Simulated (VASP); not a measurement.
# ScIn3As (P4mm) in VASP: single point with PBE

Aim: the single point of ScIn3As with PBE.

All numbers are computed with VASP 6.6.1; they aren't measurements. Logs are shortened: lines on timing, memory, paths and dates and some standing lists are left out, and cuts for length are marked.

### Step 1. The cell of the first run

The structure is tetragonal, space group P4mm (No. 99). The conventional cell has a = 4.446 Å, b = 4.446 Å, c = 7.166 Å, α = 90.00°, β = 90.00°, γ = 90.00°. Within 3.8 Å of Sc (site symmetry 4mm) lie 5 In at 2.87 to 2.99 Å. In (site symmetry 2mm) has 2 Sc at 2.99 Å and 2 As at 3.10 Å and 6 In at 3.14 to 3.20 Å within 3.9 Å. Within 3.8 Å of In (site symmetry 4mm) lie 1 Sc at 2.87 Å and 4 As at 3.15 Å and 4 In at 3.20 Å. As (site symmetry 4mm) has 8 In at 3.10 to 3.15 Å within 4.1 Å.

The cell was generated, and may not be a known phase.

### Step 2. Single point, PBE

File INCAR:

```
SYSTEM = ScIn3As
ALGO = Normal
EDIFF = 1E-6
ENCUT = 500
GGA = PE
GGA_COMPAT = .False.
ISIF = 2
ISMEAR = 0
LASPH = .True.
LCHARG = .False.
LREAL = .False.
LWAVE = .False.
NBANDS = 36
NELM = 120
PREC = Accurate
SIGMA = 0.2
```

File KPOINTS:

```
k-points
0
Gamma
  4 4 2
  0 0 0
```

File POSCAR:

```
ScIn3As
1.0
    4.4463344572      0.0000000000      0.0000000000
    0.0000000000      4.4463344572      0.0000000000
    0.0000000000      0.0000000000      7.1664999315
Sc In As
1 3 1
Direct
    0.5000000000      0.5000000000      0.8500743050
    0.5000000000      0.0000000000      0.1290793614
    0.0000000000      0.5000000000      0.1290793614
    0.5000000000      0.5000000000      0.4499347079
    0.0000000000      0.0000000000      0.4301177443
```

Potentials or basis: VASP PAW PBE potentials, release 64 (Sc_sv, In_d, As).

Started as:

```console
$ cat potpaw_PBE.64/Sc_sv/POTCAR potpaw_PBE.64/In_d/POTCAR potpaw_PBE.64/As/POTCAR > POTCAR
$ mpirun -np 1 vasp_std > vasp.out
```

OUTCAR:

```text
SYSTEM = ScIn3As
   EDIFF = 1E-6
   ENCUT = 500
   GGA = PE
   ISIF = 2
   ISMEAR = 0
   LASPH = .True.
   LREAL = .False.
   NELM = 120
   PREC = Accurate

 ion  position               nearest neighbor table
   1  0.500  0.500  0.850-   4 2.87   3 2.99   2 2.99   2 2.99   3 2.99
   2  0.500  0.000  0.129-   1 2.99   1 2.99   5 3.10   5 3.10   3 3.14   3 3.14   3 3.14   3 3.14
                             4 3.20   4 3.20
   3  0.000  0.500  0.129-   1 2.99   1 2.99   5 3.10   5 3.10   2 3.14   2 3.14   2 3.14   2 3.14
                             4 3.20   4 3.20
   4  0.500  0.500  0.450-   1 2.87   5 3.15   5 3.15   5 3.15   5 3.15   3 3.20   3 3.20   2 3.20
                             2 3.20
   5  0.000  0.000  0.430-   2 3.10   3 3.10   3 3.10   2 3.10   4 3.15   4 3.15   4 3.15   4 3.15

  LATTYP: Found a simple tetragonal cell.
 ALAT       =     4.4463344572
 C/A-ratio  =     1.6117770718

  Lattice vectors:

 A1 = (   4.4463344572,   0.0000000000,   0.0000000000)
 A2 = (   0.0000000000,   4.4463344572,   0.0000000000)
 A3 = (   0.0000000000,   0.0000000000,   7.1664999315)

Analysis of symmetry for initial positions (statically):
=====================================================================
 Subroutine PRICEL returns:
 Original cell was already a primitive cell.

 Routine SETGRP: Setting up the symmetry group for a
 simple tetragonal supercell.

 Subroutine GETGRP returns: Found  8 space group operations
 (whereof  8 operations were pure point group operations)
 out of a pool of 16 trial point group operations.

The static configuration has the point symmetry C_4v.

Analysis of symmetry for dynamics (positions and initial velocities):
=====================================================================
 Subroutine PRICEL returns:
 Original cell was already a primitive cell.

 Routine SETGRP: Setting up the symmetry group for a
 simple tetragonal supercell.

 Subroutine GETGRP returns: Found  8 space group operations
 (whereof  8 operations were pure point group operations)
 out of a pool of 16 trial point group operations.

The dynamic configuration has the point symmetry C_4v.

 Subroutine INISYM returns: Found  8 space group operations
 (whereof  8 operations are pure point group operations),
 and found     1 'primitive' translations

----------------------------------------------------------------------------------------

                                     Primitive cell

  volume of cell :     141.6809

  direct lattice vectors                    reciprocal lattice vectors
     4.446334457  0.000000000  0.000000000     0.224904359  0.000000000  0.000000000
     0.000000000  4.446334457  0.000000000     0.000000000  0.224904359  0.000000000
     0.000000000  0.000000000  7.166499931     0.000000000  0.000000000  0.139538130

  length of vectors
     4.446334457  4.446334457  7.166499931     0.224904359  0.224904359  0.139538130

  position of ions in fractional coordinates (direct lattice)
     0.500000000  0.500000000  0.850074305
     0.500000000  0.000000000  0.129079361
     0.000000000  0.500000000  0.129079361
     0.500000000  0.500000000  0.449934708
     0.000000000  0.000000000  0.430117744

  ion indices of the primitive-cell ions
   primitive index   ion index
                 1           1
                 2           2
                 3           3
                 4           4
                 5           5

----------------------------------------------------------------------------------------

 KPOINTS: k-points

Automatic generation of k-mesh.
 Grid dimensions read from file:
 generate k-points for:    4    4    2

 Generating k-lattice:

  Cartesian coordinates                     Fractional coordinates (reciprocal lattice)
     0.056226090  0.000000000  0.000000000     0.250000000  0.000000000  0.000000000
     0.000000000  0.056226090  0.000000000     0.000000000  0.250000000  0.000000000
     0.000000000  0.000000000  0.069769065     0.000000000  0.000000000  0.500000000

  Length of vectors
     0.056226090  0.056226090  0.069769065

  Shift w.r.t. Gamma in fractional coordinates (k-lattice)
     0.000000000  0.000000000  0.000000000

 Subroutine IBZKPT returns following result:
 ===========================================

 Found     12 irreducible k-points:

 Following reciprocal coordinates:
            Coordinates               Weight
  0.000000  0.000000  0.000000      1.000000
  0.250000  0.000000  0.000000      4.000000
  0.500000  0.000000  0.000000      2.000000
  0.250000  0.250000  0.000000      4.000000
  0.500000  0.250000  0.000000      4.000000
  0.500000  0.500000  0.000000      1.000000
  0.000000  0.000000  0.500000      1.000000
  0.250000  0.000000  0.500000      4.000000
  0.500000  0.000000  0.500000      2.000000
  0.250000  0.250000  0.500000      4.000000
  0.500000  0.250000  0.500000      4.000000
  0.500000  0.500000  0.500000      1.000000
   k-points           NKPTS =     12   k-points in BZ     NKDIM =     12   number of bands    NBANDS=     36
   number of dos      NEDOS =    301   number of ions     NIONS =      5
   total plane-waves  NPLWV =  55296
   dimension x,y,z NGX =    32 NGY =   32 NGZ =   54
   dimension x,y,z NGXF=    64 NGYF=   64 NGZF=  108
   ions per type =               1   3   1
   NGX,Y,Z   is equivalent  to a cutoff of  11.96, 11.96, 12.53 a.u.
   NGXF,Y,Z  is equivalent  to a cutoff of  23.93, 23.93, 25.05 a.u.
 SYSTEM =  ScIn3As
   PREC   = accura    normal or accurate (medium, high low for compatibility)
   ISTART =      0    job   : 0-new  1-cont  2-samecut
   ICHARG =      2    charge: 1-file 2-atom 10-const
   ISPIN  =      1    spin polarized calculation?
   LNONCOLLINEAR =      F non collinear calculations
   LSORBIT =      F    spin-orbit coupling
   LASPH  =      T    aspherical Exc in radial PAW
   ENCUT  =  500.0 eV  36.75 Ry    6.06 a.u.   8.11  8.11 13.07*2*pi/ulx,y,z
   NELM   =    120;   NELMIN=  2; NELMDL= -5     # of ELM steps
   EDIFF  = 0.1E-05   stopping-criterion for ELM
   LREAL  =      F    real-space projection
   EDIFFG = 0.1E-04   stopping-criterion for IOM
   NSW    =      0    number of steps for IOM
   IBRION =     -1    ionic relax: 0-MD 1-quasi-New 2-CG
   NFREE  =      0    steps in history (QN), initial steepest desc. (CG)
   ISIF   =      2    stress and relaxation
   ISYM   =      2    0-nonsym 1-usesym 2-fastsym
   POTIM  = 0.5000    time-step for ionic-motion
   TEBEG  =    0.0;   TEEND  =   0.0 temperature during run
   PSTRESS=    0.0 pullay stress
   NELECT =      55.0000    total number of electrons
   NUPDOWN=      -1.0000    fix difference up-down
   EMIN   =  10.00;   EMAX   =-10.00  energy-range for DOS
   EFERMI =   0.00;   METHOD = LEGACY
   ISMEAR =     0;   SIGMA  =   0.20  broadening in eV -4-tet -1-fermi 0-gaus
   EFERMI_NEDOS =   21; number of points for ismear=-14 and -15
   IALGO  =     38    algorithm
   IMIX   =      4    mixing-type and parameters
     AMIX     =   0.40;   BMIX     =  1.00
     AMIX_MAG =   1.60;   BMIX_MAG =  1.00
  volume/ion in A,a.u.               =      28.34       191.22
  Fermi-wavevector in a.u.,A,eV,Ry     =   1.194241  2.256788 19.404783  1.426211
  Thomas-Fermi vector in A             =   2.330236
   LORBIT       =      0    0 simple, 1 ext, 2 COOP (PROOUT), +10 PAW based schemes
   GGA     = PE    functional components
   LHFCALC =     F    Hartree Fock is set to
   AEXX    =    0.0000 exact exchange contribution
   IVDW    =     0    specifies the selected vdW correction
   LEPSILON=     F    determine dielectric tensor
   LRPA    =     F    only Hartree local field effects (RPA)
 non-spin polarized calculation
 Gauss-broadening in eV      SIGMA  =   0.20
  energy-cutoff  :      500.00
  volume of cell :      141.68
 maximum number of plane-waves:      3632
   NGX = 17   NGY = 17   NGZ = 27

 number of electron      54.9999999 magnetization

 Free energy of the ion-electron system (eV)
  ---------------------------------------------------
  ext. energy  EPLUGINS =         0.00000000
  ---------------------------------------------------
  free energy    TOTEN  =       -17.82946740 eV

  energy without entropy =      -17.75954986  energy(sigma->0) =      -17.79450863

 E-fermi :   5.2771     XC(G=0):  -9.3689

 val. band max:        5.2220032914   @ k =   0.5000   0.2500   0.0000
 cond. band min:       5.2868163956   @ k =   0.2500   0.0000   0.0000
 fundamental gap:      0.0648131041
 Fermi energy:         5.2771186079

 k-point     1 :       0.0000    0.0000    0.0000
  band No.  band energies     occupation
      1     -45.1242      2.00000
      2     -23.8056      2.00000
      3     -23.8056      2.00000
      4     -23.6803      2.00000
      5      -9.7366      2.00000
      6      -9.6430      2.00000
[... 28 lines left out ...]
     35       9.2712      0.00000
     36       9.6701      0.00000

 k-point     2 :       0.2500    0.0000    0.0000
  band No.  band energies     occupation
      1     -45.1240      2.00000
      2     -23.8090      2.00000
      3     -23.8054      2.00000
      4     -23.6800      2.00000
      5      -9.6421      2.00000
      6      -9.5699      2.00000
[... 28 lines left out ...]
     35       8.2374      0.00000
     36       8.7835      0.00000

 k-point     3 :       0.5000    0.0000    0.0000
  band No.  band energies     occupation
      1     -45.1239      2.00000
      2     -23.8123      2.00000
      3     -23.8052      2.00000
      4     -23.6796      2.00000
      5      -9.4876      2.00000
      6      -9.4503      2.00000
[... 28 lines left out ...]
     35       8.8054      0.00000
     36       9.0653      0.00000

 k-point     4 :       0.2500    0.2500    0.0000
  band No.  band energies     occupation
      1     -45.1239      2.00000
      2     -23.8088      2.00000
      3     -23.8087      2.00000
      4     -23.6796      2.00000
      5      -9.6240      2.00000
      6      -9.5363      2.00000
[... 28 lines left out ...]
     35       7.9908      0.00000
     36       9.2914      0.00000

 k-point     5 :       0.5000    0.2500    0.0000
  band No.  band energies     occupation
      1     -45.1238      2.00000
      2     -23.8121      2.00000
      3     -23.8085      2.00000
      4     -23.6793      2.00000
      5      -9.5162      2.00000
      6      -9.5104      2.00000
[... 28 lines left out ...]
     35       8.2034      0.00000
     36       9.0096      0.00000

 k-point     6 :       0.5000    0.5000    0.0000
  band No.  band energies     occupation
      1     -45.1237      2.00000
      2     -23.8118      2.00000
      3     -23.8118      2.00000
      4     -23.6790      2.00000
      5      -9.5671      2.00000
      6      -9.5671      2.00000
[... 28 lines left out ...]
     35       7.1711      0.00000
     36       7.6805      0.00000

 k-point     7 :       0.0000    0.0000    0.5000
  band No.  band energies     occupation
      1     -45.1241      2.00000
      2     -23.8056      2.00000
      3     -23.8056      2.00000
      4     -23.6804      2.00000
      5      -9.7366      2.00000
      6      -9.6327      2.00000
[... 28 lines left out ...]
     35       8.6362      0.00000
     36       9.6762      0.00000

 k-point     8 :       0.2500    0.0000    0.5000
  band No.  band energies     occupation
      1     -45.1240      2.00000
      2     -23.8090      2.00000
      3     -23.8054      2.00000
      4     -23.6801      2.00000
      5      -9.6420      2.00000
      6      -9.5609      2.00000
[... 28 lines left out ...]
     35       8.1530      0.00000
     36       8.6230      0.00000

 k-point     9 :       0.5000    0.0000    0.5000
  band No.  band energies     occupation
      1     -45.1239      2.00000
      2     -23.8123      2.00000
      3     -23.8052      2.00000
      4     -23.6797      2.00000
      5      -9.4911      2.00000
      6      -9.4520      2.00000
[... 28 lines left out ...]
     35       7.7193      0.00000
     36       8.3564      0.00000

 k-point    10 :       0.2500    0.2500    0.5000
  band No.  band energies     occupation
      1     -45.1239      2.00000
      2     -23.8088      2.00000
      3     -23.8087      2.00000
      4     -23.6798      2.00000
      5      -9.6233      2.00000
      6      -9.5417      2.00000
[... 28 lines left out ...]
     35       8.3779      0.00000
     36       8.4770      0.00000

 k-point    11 :       0.5000    0.2500    0.5000
  band No.  band energies     occupation
      1     -45.1238      2.00000
      2     -23.8121      2.00000
      3     -23.8085      2.00000
      4     -23.6794      2.00000
      5      -9.5188      2.00000
      6      -9.5139      2.00000
[... 28 lines left out ...]
     35       7.5713      0.00000
     36       8.4672      0.00000

 k-point    12 :       0.5000    0.5000    0.5000
  band No.  band energies     occupation
      1     -45.1237      2.00000
      2     -23.8118      2.00000
      3     -23.8118      2.00000
      4     -23.6791      2.00000
      5      -9.5668      2.00000
      6      -9.5668      2.00000
[... 28 lines left out ...]
     35       8.0663      0.00000
     36       8.1638      0.00000

------------------------ aborting loop because EDIFF is reached ----------------------------------------

  FORCE on cell =-STRESS in cart. coord.  units (eV):
  Direction    XX          YY          ZZ          XY          YZ          ZX
  --------------------------------------------------------------------------------------
  -------------------------------------------------------------------------------------
  Total        0.5871508      0.5871508      0.0926203      0.0000000      0.0000000     -0.0000000
  in kB        6.6397061      6.6397061      1.0473831      0.0000000      0.0000000     -0.0000000
  external PRESSURE =       4.7755985 kB  Pullay stress =       0.0000000 kB

 VOLUME and BASIS-vectors are now :
 -----------------------------------------------------------------------------
  energy-cutoff  :      500.00
  volume of cell :      141.68
      direct lattice vectors                 reciprocal lattice vectors
     4.446334457  0.000000000  0.000000000     0.224904359  0.000000000  0.000000000
     0.000000000  4.446334457  0.000000000     0.000000000  0.224904359  0.000000000
     0.000000000  0.000000000  7.166499931     0.000000000  0.000000000  0.139538130

 POSITION                                       TOTAL-FORCE (eV/Angst)
 -----------------------------------------------------------------------------------
      2.22317      2.22317      6.09206         0.000000     -0.000000     -0.004140
      2.22317      0.00000      0.92505         0.000000     -0.000000      0.001789
      0.00000      2.22317      0.92505         0.000000     -0.000000      0.001789
      2.22317      2.22317      3.22446         0.000000      0.000000     -0.006825
      0.00000      0.00000      3.08244         0.000000     -0.000000      0.007388
 -----------------------------------------------------------------------------------
    total drift:                                0.000000     -0.000000      0.000861

  FREE ENERGIE OF THE ION-ELECTRON SYSTEM (eV)
  ---------------------------------------------------
  free  energy   TOTEN  =       -17.8294674001 eV

  energy  without entropy=      -17.7595498640  energy(sigma->0) =      -17.79450863
```

It took 53 s on 1 thread of Intel Xeon 8481C, shared host; peak memory 0.25 GiB.

Results:

* Free energy: -17.8295 eV
* Pressure: 0.5 GPa
* Largest force: 0.007 eV/Å
* Band gap on the k mesh: zero (an odd number of electrons rules out a gap without spin polarisation)

Forces on the atoms (eV/Å):
```
Sc   0.000  0.000 -0.004
In   0.000  0.000  0.002
In   0.000  0.000  0.002
In   0.000  0.000 -0.007
As   0.000  0.000  0.007
```

Stress tensor (GPa, compression positive):
```
0.66 0.00 0.00
0.00 0.66 0.00
0.00 0.00 0.10
```

Caveat: the k points lie up to 0.44 Å⁻¹ apart, too coarse for converged energies and pressures of a metal; spin-orbit coupling is left out, which moves the levels of the heavy elements.

The gap in the log of VASP goes by the Fermi energy; the results here count the filled bands.